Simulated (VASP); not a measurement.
# CmBi (Fm-3m) in VASP: single point with PBE

Aim: the single point of CmBi with PBE.

Program: VASP 6.6.1. These are calculated values, not measurements. Logs are shortened: lines on timing, memory, paths and dates and some standing lists are left out, and cuts for length are marked.

## (1) The cell of the first run

It takes space group Fm-3m (No. 225, cubic). Conventional cell: a = 6.328 Å, b = 6.328 Å, c = 6.328 Å, α = 90.00°, β = 90.00°, γ = 90.00°. Within 4.2 Å of Cm (site symmetry m-3m) lie 6 Bi at 3.16 Å. Bi (site symmetry m-3m) has 6 Cm at 3.16 Å within 4.2 Å.

## (2) Single point, PBE, collinear spin

The input, INCAR:

```
SYSTEM = CmBi
  PREC = Accurate
  ENCUT = 520
  EDIFF = 1E-6
  ISMEAR = -1
  SIGMA = 0.05
  LREAL = .False.
  LASPH = .True.
  NELM = 150
  ALGO = Normal
  ISIF = 2
  LWAVE = .False.
  LCHARG = .True.
  ISPIN = 2
  MAGMOM = 7 0
  LORBIT = 11
  LMAXMIX = 6
  GGA = PE
  LELF = .True.
  LVHAR = .True.
  NBANDS = 28
```

The input, KPOINTS:

```
regular mesh
0
Gamma
  9 9 9
  0 0 0
```

The input, POSCAR:

```
CmBi
1.0
    0.0000000000      3.1640000000      3.1640000000
    3.1640000000      0.0000000000      3.1640000000
    3.1640000000      3.1640000000      0.0000000000
Cm Bi
1 1
Direct
    0.5000000000      0.5000000000      0.5000000000
    0.0000000000      0.0000000000      0.0000000000
```

Potentials or basis: VASP PAW PBE potentials, release 64 (Cm, Bi_d).

Command:

```
> cat potpaw_PBE.64/Cm/POTCAR potpaw_PBE.64/Bi_d/POTCAR > POTCAR
> mpirun -np 1 vasp_std > vasp.out
```

OUTCAR:

```text
SYSTEM = CmBi
   PREC = Accurate
   ENCUT = 520
   EDIFF = 1E-6
   ISMEAR = -1
   LREAL = .False.
   LASPH = .True.
   NELM = 150
   ISIF = 2
   ISPIN = 2
   LORBIT = 11
   GGA = PE

 ion  position               nearest neighbor table
   1  0.500  0.500  0.500-   2 3.16   2 3.16   2 3.16   2 3.16   2 3.16   2 3.16
   2  0.000  0.000  0.000-   1 3.16   1 3.16   1 3.16   1 3.16   1 3.16   1 3.16

  LATTYP: Found a face centered cubic cell.
 ALAT       =     6.3280000000

  Lattice vectors:

 A1 = (   0.0000000000,   3.1640000000,   3.1640000000)
 A2 = (   3.1640000000,   0.0000000000,   3.1640000000)
 A3 = (   3.1640000000,   3.1640000000,   0.0000000000)

Analysis of symmetry for initial positions (statically):
=====================================================================
 Subroutine PRICEL returns:
 Original cell was already a primitive cell.

 Routine SETGRP: Setting up the symmetry group for a
 face centered cubic supercell.

 Subroutine GETGRP returns: Found 48 space group operations
 (whereof 48 operations were pure point group operations)
 out of a pool of 48 trial point group operations.

The static configuration has the point symmetry O_h .

Analysis of symmetry for dynamics (positions and initial velocities):
=====================================================================
 Subroutine PRICEL returns:
 Original cell was already a primitive cell.

 Routine SETGRP: Setting up the symmetry group for a
 face centered cubic supercell.

 Subroutine GETGRP returns: Found 48 space group operations
 (whereof 48 operations were pure point group operations)
 out of a pool of 48 trial point group operations.

The dynamic configuration has the point symmetry O_h .

Analysis of structural, dynamic, and magnetic symmetry:
=====================================================================
 Subroutine PRICEL returns:
 Original cell was already a primitive cell.

 Routine SETGRP: Setting up the symmetry group for a
 face centered cubic supercell.

 Subroutine GETGRP returns: Found 48 space group operations
 (whereof 48 operations were pure point group operations)
 out of a pool of 48 trial point group operations.

The overall configuration has the point symmetry O_h .

 Subroutine INISYM returns: Found 48 space group operations
 (whereof 48 operations are pure point group operations),
 and found     1 'primitive' translations

----------------------------------------------------------------------------------------

                                     Primitive cell

  volume of cell :      63.3489

  direct lattice vectors                    reciprocal lattice vectors
     0.000000000  3.164000000  3.164000000    -0.158027813  0.158027813  0.158027813
     3.164000000  0.000000000  3.164000000     0.158027813 -0.158027813  0.158027813
     3.164000000  3.164000000  0.000000000     0.158027813  0.158027813 -0.158027813

  length of vectors
     4.474571711  4.474571711  4.474571711     0.273712201  0.273712201  0.273712201

  position of ions in fractional coordinates (direct lattice)
     0.500000000  0.500000000  0.500000000
     0.000000000  0.000000000  0.000000000

  ion indices of the primitive-cell ions
   primitive index   ion index
                 1           1
                 2           2

----------------------------------------------------------------------------------------

 KPOINTS: regular mesh

Automatic generation of k-mesh.
 Grid dimensions read from file:
 generate k-points for:    9    9    9

 Generating k-lattice:

  Cartesian coordinates                     Fractional coordinates (reciprocal lattice)
    -0.017558646  0.017558646  0.017558646     0.111111111  0.000000000  0.000000000
     0.017558646 -0.017558646  0.017558646     0.000000000  0.111111111  0.000000000
     0.017558646  0.017558646 -0.017558646     0.000000000  0.000000000  0.111111111

  Length of vectors
     0.030412467  0.030412467  0.030412467

  Shift w.r.t. Gamma in fractional coordinates (k-lattice)
     0.000000000  0.000000000  0.000000000

 Subroutine IBZKPT returns following result:
 ===========================================

 Found     35 irreducible k-points:

 Following reciprocal coordinates:
            Coordinates               Weight
  0.000000  0.000000  0.000000      1.000000
  0.111111  0.000000  0.000000      8.000000
  0.222222  0.000000  0.000000      8.000000
  0.333333  0.000000  0.000000      8.000000
  0.444444  0.000000  0.000000      8.000000
  0.111111  0.111111  0.000000      6.000000
[... 16 lines left out ...]
 -0.333333  0.333333  0.000000     12.000000
  0.444444  0.444444  0.000000      6.000000
 [... further k-points ...]
   k-points           NKPTS =     35   k-points in BZ     NKDIM =     35   number of bands    NBANDS=     28
   number of dos      NEDOS =    301   number of ions     NIONS =      2
   total plane-waves  NPLWV =  46656
   dimension x,y,z NGX =    36 NGY =   36 NGZ =   36
   dimension x,y,z NGXF=    72 NGYF=   72 NGZF=   72
   ions per type =               1   1
   NGX,Y,Z   is equivalent  to a cutoff of  13.38, 13.38, 13.38 a.u.
   NGXF,Y,Z  is equivalent  to a cutoff of  26.75, 26.75, 26.75 a.u.
 SYSTEM =  CmBi
   PREC   = accura    normal or accurate (medium, high low for compatibility)
   ISTART =      0    job   : 0-new  1-cont  2-samecut
   ICHARG =      2    charge: 1-file 2-atom 10-const
   ISPIN  =      2    spin polarized calculation?
   LNONCOLLINEAR =      F non collinear calculations
   LSORBIT =      F    spin-orbit coupling
   LASPH  =      T    aspherical Exc in radial PAW
   ENCUT  =  520.0 eV  38.22 Ry    6.18 a.u.   8.32  8.32  8.32*2*pi/ulx,y,z
   NELM   =    150;   NELMIN=  2; NELMDL= -5     # of ELM steps
   EDIFF  = 0.1E-05   stopping-criterion for ELM
   LREAL  =      F    real-space projection
   EDIFFG = 0.1E-04   stopping-criterion for IOM
   NSW    =      0    number of steps for IOM
   IBRION =     -1    ionic relax: 0-MD 1-quasi-New 2-CG
   NFREE  =      0    steps in history (QN), initial steepest desc. (CG)
   ISIF   =      2    stress and relaxation
   ISYM   =      2    0-nonsym 1-usesym 2-fastsym
   POTIM  = 0.5000    time-step for ionic-motion
   TEBEG  =    0.0;   TEEND  =   0.0 temperature during run
   PSTRESS=    0.0 pullay stress
   NELECT =      33.0000    total number of electrons
   NUPDOWN=      -1.0000    fix difference up-down
   EMIN   =  10.00;   EMAX   =-10.00  energy-range for DOS
   EFERMI =   0.00;   METHOD = LEGACY
   ISMEAR =    -1;   SIGMA  =   0.05  broadening in eV -4-tet -1-fermi 0-gaus
   EFERMI_NEDOS =   21; number of points for ismear=-14 and -15
   IALGO  =     38    algorithm
   IMIX   =      4    mixing-type and parameters
     AMIX     =   0.40;   BMIX     =  1.00
     AMIX_MAG =   1.60;   BMIX_MAG =  1.00
  volume/ion in A,a.u.               =      31.67       213.75
  Fermi-wavevector in a.u.,A,eV,Ry     =   1.317244  2.489231 23.607913  1.735133
  Thomas-Fermi vector in A             =   2.447299
   LORBIT       =     11    0 simple, 1 ext, 2 COOP (PROOUT), +10 PAW based schemes
   GGA     = PE    functional components
   LHFCALC =     F    Hartree Fock is set to
   AEXX    =    0.0000 exact exchange contribution
   IVDW    =     0    specifies the selected vdW correction
   LEPSILON=     F    determine dielectric tensor
   LRPA    =     F    only Hartree local field effects (RPA)
 spin polarized calculation
  energy-cutoff  :      520.00
  volume of cell :       63.35
 maximum number of plane-waves:      1729
 NGX is ok and might be reduce to    36
   NGX = 17   NGY = 17   NGZ = 17

 number of electron      33.0000001 magnetization       6.9816841

 Free energy of the ion-electron system (eV)
  ---------------------------------------------------
  ext. energy  EPLUGINS =         0.00000000
  ---------------------------------------------------
  free energy    TOTEN  =       -23.00265634 eV

  energy without entropy =      -23.00024364  energy(sigma->0) =      -23.00144999

 E-fermi :   8.2746     XC(G=0): -10.3500

 val. band max:        8.2615752368   @ k =  -0.4444   0.4444   0.0000
 cond. band min:       8.3890181072   @ k =   0.3333   0.3333   0.0000
 fundamental gap:      0.1274428703
 Fermi energy:         8.2745936255

 spin component 1

 k-point     1 :       0.0000    0.0000    0.0000
  band No.  band energies     occupation
      1     -44.0502      1.00000
      2     -13.8462      1.00000
      3     -13.8462      1.00000
      4     -13.8462      1.00000
      5     -13.8045      1.00000
      6     -13.8045      1.00000
[... 20 lines left out ...]
     27      14.4786      0.00000
     28      19.9853      0.00000
[... 683 lines left out ...]
 k-point    24 :       0.4444    0.4444    0.0000
  band No.  band energies     occupation
      1     -44.0479      1.00000
      2     -14.0340      1.00000
      3     -13.8995      1.00000
      4     -13.8995      1.00000
      5     -13.7967      1.00000
      6     -13.7478      1.00000
[... 20 lines left out ...]
     27      18.3623      0.00000
     28      19.2400      0.00000

 [... further k-points ...]

 spin component 2

 k-point     1 :       0.0000    0.0000    0.0000
  band No.  band energies     occupation
      1     -40.3373      1.00000
      2     -13.8211      1.00000
      3     -13.8211      1.00000
      4     -13.7609      1.00000
      5     -13.7609      1.00000
      6     -13.7609      1.00000
[... 20 lines left out ...]
     27      15.0289      0.00000
     28      20.7934      0.00000
[... 683 lines left out ...]
 k-point    24 :       0.4444    0.4444    0.0000
  band No.  band energies     occupation
      1     -40.3341      1.00000
      2     -13.8227      1.00000
      3     -13.8134      1.00000
      4     -13.7671      1.00000
      5     -13.7437      1.00000
      6     -13.7437      1.00000
[... 20 lines left out ...]
     27      18.7556      0.00000
     28      19.6733      0.00000

 [... further k-points ...]
[... 5 lines left out ...]
  --------------------------------------------------------------------------------------
  -------------------------------------------------------------------------------------
  Total        1.2004798      1.2004798      1.2004798      0.0000000     -0.0000000      0.0000000
  in kB       30.3616944     30.3616944     30.3616944      0.0000000     -0.0000000      0.0000000
  external PRESSURE =      30.3616944 kB  Pullay stress =       0.0000000 kB

 VOLUME and BASIS-vectors are now :
 -----------------------------------------------------------------------------
  energy-cutoff  :      520.00
  volume of cell :       63.35
      direct lattice vectors                 reciprocal lattice vectors
     0.000000000  3.164000000  3.164000000    -0.158027813  0.158027813  0.158027813
     3.164000000  0.000000000  3.164000000     0.158027813 -0.158027813  0.158027813
     3.164000000  3.164000000  0.000000000     0.158027813  0.158027813 -0.158027813

 POSITION                                       TOTAL-FORCE (eV/Angst)
 -----------------------------------------------------------------------------------
      3.16400      3.16400      3.16400        -0.000000      0.000000      0.000000
      0.00000      0.00000      0.00000         0.000000     -0.000000     -0.000000
 -----------------------------------------------------------------------------------
    total drift:                                0.000000      0.000000      0.000000

  FREE ENERGIE OF THE ION-ELECTRON SYSTEM (eV)
  ---------------------------------------------------
  free  energy   TOTEN  =       -23.0026563406 eV

  energy  without entropy=      -23.0002436392  energy(sigma->0) =      -23.00144999

 total charge

# of ion       s       p       d       f       tot
--------------------------------------------------
    1        2.159   6.249   0.708   7.018  16.135
    2        1.434   1.763   9.888   0.000  13.085
--------------------------------------------------
tot          3.593   8.013  10.596   7.018  29.220

 magnetization (x)

# of ion       s       p       d       f       tot
--------------------------------------------------
    1        0.024  -0.111   0.161   6.670   6.743
    2       -0.008  -0.091   0.011   0.000  -0.088
--------------------------------------------------
tot          0.016  -0.203   0.173   6.670   6.656
```

Wall time 5.4 min (1 thread of Intel Xeon 6975P-C, shared host); peak memory 0.33 GiB.

What came out:

```
Free energy                                           : -23.0027 eV
Pressure                                              : 3.0 GPa
Band gap on the k mesh                                : zero (filled and empty bands overlap)
Net moment                                            : 6.98 μB per cell
Site moments                                          : Cm +6.74; Bi -0.09 μB
Valence electrons inside the program's atomic spheres : Cm 16.14; Bi 13.09
```

Caveat: the magnetic or orbital state may not be the lowest; the cell stands under pressure; spin-orbit coupling is left out, which moves the levels of the heavy elements.

The gap in the log of VASP goes by the Fermi energy; the results here count the filled bands.